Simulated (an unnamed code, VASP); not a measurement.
**GeSb4Te4: VASP beside the unnamed code**

INCAR

```
PREC = Accurate ; ENCUT = 520
EDIFF = 1E-7 ; ISMEAR = 0
SIGMA = 0.03 ; LREAL = False
LASPH = True ; NELM = 100
ALGO = Normal ; ISIF = 2
LWAVE = False ; LCHARG = False
GGA = PE ; NBANDS = 39
```

KPOINTS

```
regular mesh
0
Gamma
  12 12 2
```

POSCAR

```
GeSb4Te4
1.0
    3.9835859787      0.0000000000      0.0000000000
   -1.9917929893      3.4498866557      0.0000000000
    0.0000000000      0.0000000000     19.0604971075
Ge Sb Te
1 4 4
Direct
    0.0000000000      0.0000000000      0.0000000000
    0.3333333333      0.6666666667      0.5440991995
    0.6666666667      0.3333333333      0.4559008005
    0.6666666667      0.3333333333      0.7907683463
    0.3333333333      0.6666666667      0.2092316537
    0.3333333333      0.6666666667      0.9045184749
    0.6666666667      0.3333333333      0.0954815251
    0.0000000000      0.0000000000      0.6939667076
    0.0000000000      0.0000000000      0.3060332924
```

Input for the unnamed code:

```yaml
crystal:
  lattice:
    - [3.9835859787, 0.0, 0.0]
    - [-1.9917929893, 3.4498866557, 0.0]
    - [0.0, 0.0, 19.0604971075]
  atoms:
    - { symbol: Ge, position: [0.0, 0.0, 0.0] }
    - { symbol: Sb, position: [0.3333333333, 0.6666666667, 0.5440991995] }
    - { symbol: Sb, position: [0.6666666667, 0.3333333333, 0.4559008005] }
    - { symbol: Sb, position: [0.6666666667, 0.3333333333, 0.7907683463] }
    - { symbol: Sb, position: [0.3333333333, 0.6666666667, 0.2092316537] }
    - { symbol: Te, position: [0.3333333333, 0.6666666667, 0.9045184749] }
    - { symbol: Te, position: [0.6666666667, 0.3333333333, 0.0954815251] }
    - { symbol: Te, position: [0.0, 0.0, 0.6939667076] }
    - { symbol: Te, position: [0.0, 0.0, 0.3060332924] }
basis:
  ecutwfc: 420
kpoints:
  mp_grid: { grid: [12, 12, 2] }
hamiltonian:
  xc: pbe
scf:
  occupations: { method: gaussian, width: 0.03 }
output:
  forces: true
  stress: true
  eigenvalues: true
```

Change from the starting cell: strain -0.080 along x and y, +0.080 along z, atoms carried along.

Alike in both runs: task single point; functional PBE; k mesh 12 × 12 × 2; occupations gaussian, width 0.03 eV; no spin polarisation.

|  | VASP | unnamed code |
| --- | --- | --- |
| version | VASP 6.6.1 | unnamed code |
| potentials or method | VASP PAW PBE potentials, release 64 (Ge_d, Sb, Te) | scalar-relativistic, plane waves, PAW |
| plane-wave cutoff (eV) | 520 | 420 |
| valence electrons in the cell | 58 | 138 |

```csv
,VASP,unnamed code,unnamed code less VASP
gap on the k mesh at the Fermi level (eV),none,none,-
pressure (GPa),4.7,4.7,-0.04
"traceless stress, the component that is largest in VASP (GPa)",-3.54,-3.59,-0.050
rms of the force components (eV/Å),0.112,0.090,-0.0219
```

Atom by atom the forces differ by 0.025 eV/Å (rms over components). A gap of «none» marks a metal or a gap that the smearing closes. With one functional, cell and mesh, what is left measures potentials, basis and numerics. VASP's potentials hold 58 valence electrons a cell and the unnamed code's 138, so a difference there can come from the potentials and not from the codes.

Spin-orbit coupling is off throughout.

Cost of the runs:

- unnamed code: 26 s of wall time on 2 threads of an Arm Neoverse V2, started by `dft run input.yaml --threads 2 --pin off --max-ram 5120MiB --backend cpu --events-out ev --progress --plain --runs-dir out`.

Each run was timed once on a shared host, so it is rough. A time includes anything else that the run computed. The unnamed code was a development build.
